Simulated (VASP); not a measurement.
Write the native input for VASP 6.6.1 that does the following.

```
Task                               : single point
Functional                         : HSE06
Potentials or basis                : VASP PAW PBE potentials, release 64 (Na_pv, I)
Cutoff                             : 520 eV
k mesh                             : 6 × 6 × 6
Occupations                        : gaussian, width 0.01 eV
Spin                               : no spin polarisation
Dipole correction                  : no
Grid for exact exchange (PRECFOCK) : Normal
Further INCAR settings             : ALGO = Normal; EDIFF = 1e-06; NBANDS = 14
Share of exact exchange            : 0.25
Screening parameter                : 0.2079 1/Å
```

Crystal: NaI.

```
Na I
1.0
     0.00000    3.22972    3.22972
     3.22972    0.00000    3.22972
     3.22972    3.22972    0.00000
Na I
1 1
Direct
  0.00000 0.00000 0.00000
  0.50000 0.50000 0.50000
```

The input as run:

POSCAR

```
NaI
1.0
    0.0000000000      3.2297205115      3.2297205115
    3.2297205115      0.0000000000      3.2297205115
    3.2297205115      3.2297205115      0.0000000000
Na I
1 1
Direct
    0.0000000000      0.0000000000      0.0000000000
    0.5000000000      0.5000000000      0.5000000000
```

INCAR.step1

```
ALGO     = Normal         # electronic algorithm
EDIFF    = 1E-5           # SCF threshold, eV
ENCUT    = 520            # plane-wave cutoff, eV
GGA      = PE             # functional
ISIF     = 2              # what is computed and relaxed
ISMEAR   = 0              # smearing method
KPAR     = 2            
LASPH    = T              # aspherical terms in the spheres
LCHARG   = F              # write CHGCAR
LREAL    = F              # projectors in reciprocal space
LWAVE    = T              # write WAVECAR
NBANDS   = 14             # bands
NELM     = 60             # most SCF steps
PREC     = Accurate       # precision mode
SIGMA    = 0.01           # smearing width, eV
```

INCAR.step2

```
ALGO     = Normal         # electronic algorithm
EDIFF    = 1E-6           # SCF threshold, eV
ENCUT    = 520            # plane-wave cutoff, eV
GGA      = PE             # functional
HFSCREEN = 0.2079         # screening, 1/A
ISIF     = 2              # what is computed and relaxed
ISMEAR   = 0              # smearing method
ISTART   = 1            
KPAR     = 2            
LASPH    = T              # aspherical terms in the spheres
LCHARG   = F              # write CHGCAR
LHFCALC  = T              # exact exchange
LREAL    = F              # projectors in reciprocal space
LWAVE    = F              # write WAVECAR
NBANDS   = 14             # bands
NELM     = 60             # most SCF steps
PREC     = Accurate       # precision mode
PRECFOCK = Normal       
SIGMA    = 0.01           # smearing width, eV
```

KPOINTS

```
k-points
0
Gamma
  6 6 6
```

Potentials or basis: VASP PAW PBE potentials, release 64 (Na_pv, I).

Command:

```bash
$ cat potpaw_PBE.64/Na_pv/POTCAR potpaw_PBE.64/I/POTCAR > POTCAR
$ cp INCAR.step1 INCAR
$ mpirun -np 2 vasp_std > vasp.out
$ cp INCAR.step2 INCAR
$ mpirun -np 2 vasp_std > vasp.out
```

It gave:

| Property | Result |
| --- | --- |
| Pressure | 0.2 GPa |
| Band gap on the k mesh | 4.67 eV |

Caveat: the PAW data sets were made with another functional, which shifts forces and pressure a little; spin-orbit coupling is left out, which moves the levels of the heavy elements.

Wall time 13 min on 2 MPI ranks on AMD EPYC 9R45 (Zen 5), with other jobs on the host, peak memory 0.3 GiB a rank.
